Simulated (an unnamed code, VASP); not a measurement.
This is a calculation of HgSe for VASP 6.6.1.

INCAR

```
SYSTEM = HgSe
ALGO     = Normal         ! electronic algorithm
EDIFF    = 1E-7           ! SCF threshold, eV
EDIFFG   = -0.005         ! ionic threshold
ENCUT    = 500            ! plane-wave cutoff, eV
GGA_COMPAT= .False.      
IBRION   = 2              ! ionic algorithm
ISIF     = 3              ! what is computed and relaxed
ISMEAR   = 0              ! smearing method
LASPH    = .True.         ! aspherical terms in the spheres
LCHARG   = .False.        ! write CHGCAR
LNONCOLLINEAR= .True.         ! non-collinear magnetism
LORBIT   = 11             ! projections on sites
LREAL    = .False.        ! projectors in reciprocal space
LWAVE    = .False.        ! write WAVECAR
MAGMOM   = 0 0 0.5 0 0 0  ! initial moments
NELM     = 200            ! most SCF steps
NELMIN   = 4            
NSW      = 80             ! ionic steps
PREC     = Accurate       ! precision mode
SIGMA    = 0.01           ! smearing width, eV
```

KPOINTS

```
k-points
0
Gamma
  6 6 6
  0 0 0
```

The input POSCAR:

```
HgSe
1.0
    0.0000000000      3.0390000000      3.0390000000
    3.0390000000      0.0000000000      3.0390000000
    3.0390000000      3.0390000000      0.0000000000
Hg Se
1 1
Direct
    0.0000000000      0.0000000000      0.0000000000
    0.7500000000      0.7500000000      0.7500000000
```

Potentials or basis: VASP PAW LDA potentials, release 64 (Hg, Se).

Launch:

```bash
$ cat potpaw_LDA.64/Hg/POTCAR potpaw_LDA.64/Se/POTCAR > POTCAR
$ mpirun -np 1 vasp_ncl > vasp.out
```

Translate it to the unnamed code. Potentials there: all-electron LAPW, inner shells corrected to Dirac's equation.

As run (the cutoff follows the program's own potentials):

File input.yaml:

```yaml
crystal:
  lattice:
    - [0.0, 3.039, 3.039]
    - [3.039, 0.0, 3.039]
    - [3.039, 3.039, 0.0]
  atoms:
    - { symbol: Hg, position: [0.0, 0.0, 0.0], spin: 0.5, spin_axis: [0.0, 0.0, 1.0] }
    - { symbol: Se, position: [0.75, 0.75, 0.75] }
kpoints:
  mp_grid: { grid: [6, 6, 6] }
scf:
  occupations: { method: gaussian, width: 0.01 }
hamiltonian:
  xc: lda
  pseudopotentials:
    kind: all_electron
    lapw: { basis_error: 0.001 }
    dirac_shells: { Hg: ["4p", "4d"], Se: ["3p"] }
magnetization:
  noncollinear: true
output:
  forces: true
  stress: true
relax:
  f_tol: 0.005
  max_steps: 60
  cell: {}
```

Potentials or basis: all-electron LAPW, inner shells corrected to Dirac's equation.

Command:

```bash
$ dft run input.yaml --threads 1 --pin off --max-ram 2560MiB --backend cpu --events-out ev --progress --plain --runs-dir out
```

Both were run:

|  | VASP | unnamed code | unnamed code less VASP |
| --- | --- | --- | --- |
| net moment per atom (μB) | 0.00 | 0.00 | 0.000 |
| relaxed volume (Å³/atom) | 28.13 | 27.91 | -0.223 |
| relaxed cell length with the largest relative difference (Å) | 4.301 | 4.290 | -0.0114 |

LDA's correlation is that of Perdew and Zunger in VASP and of Perdew and Wang (1992) in the unnamed code. The unnamed code ran all-electron here, and VASP with PAW potentials.

Spin-orbit coupling is off throughout.

How long it took:

- unnamed code: 175 s of wall time on 1 thread of an Arm Neoverse V2, started by `dft run input.yaml --threads 1 --pin off --max-ram 2560MiB --backend cpu --events-out ev --progress --plain --runs-dir out`.

Each time is that of a single run on a shared host, so it is rough. The unnamed code's time covers its whole relaxation, of 4 steps. The unnamed code was a development build. These times show the scale of the cost.
